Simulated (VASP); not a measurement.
A run of VASP 6.6.1:

File INCAR:

```
SYSTEM = AlGaN2
ALGO = Normal
EDIFF = 1E-6
ENCUT = 600
GGA = PE
GGA_COMPAT = .False.
ISIF = 2
ISMEAR = -1
LASPH = .True.
LCHARG = .False.
LREAL = .False.
LWAVE = .False.
NBANDS = 36
NELM = 120
PREC = Accurate
SIGMA = 0.02
```

The input KPOINTS:

```
k-points
0
Gamma
  8 4 6
  0 0 0
```

The input POSCAR:

```
AlGaN2
1.0
    3.1641369770      0.0000000000      0.0000000000
    0.0000000000      6.3290495425      0.0000000000
    0.0000000000      0.0000000000      4.4741939973
Al N Ga
2 4 2
Direct
    0.0000000000      0.6218890697     -0.0004280171
    0.5000000000      0.3781109303      0.4995719829
    0.5000000000      0.6177844840      0.7588911379
    0.0000000000      0.3822155160      0.2588911379
    0.5000000000      0.1314347586      0.7411438860
    0.0000000000      0.8685652414      0.2411438860
    0.0000000000      0.1280900936      0.0003929932
    0.5000000000      0.8719099064      0.5003929932
```

Potentials or basis: VASP PAW PBE potentials, release 64 (Al, N, Ga_d).

The run is started by

```bash
$ cat potpaw_PBE.64/Al/POTCAR potpaw_PBE.64/N/POTCAR potpaw_PBE.64/Ga_d/POTCAR > POTCAR
$ mpirun -np 1 vasp_std > vasp.out
```

Hardware: 1 thread of Oxide Virtual Turin-like Processor, with other jobs on the host.

Q: Estimate the wall time of this run.

A: Run time: 2.6 min on 1 thread of Oxide Virtual Turin-like Processor (shared host), peak memory 0.32 GiB. Counts: scf iterations 15, k points 60.
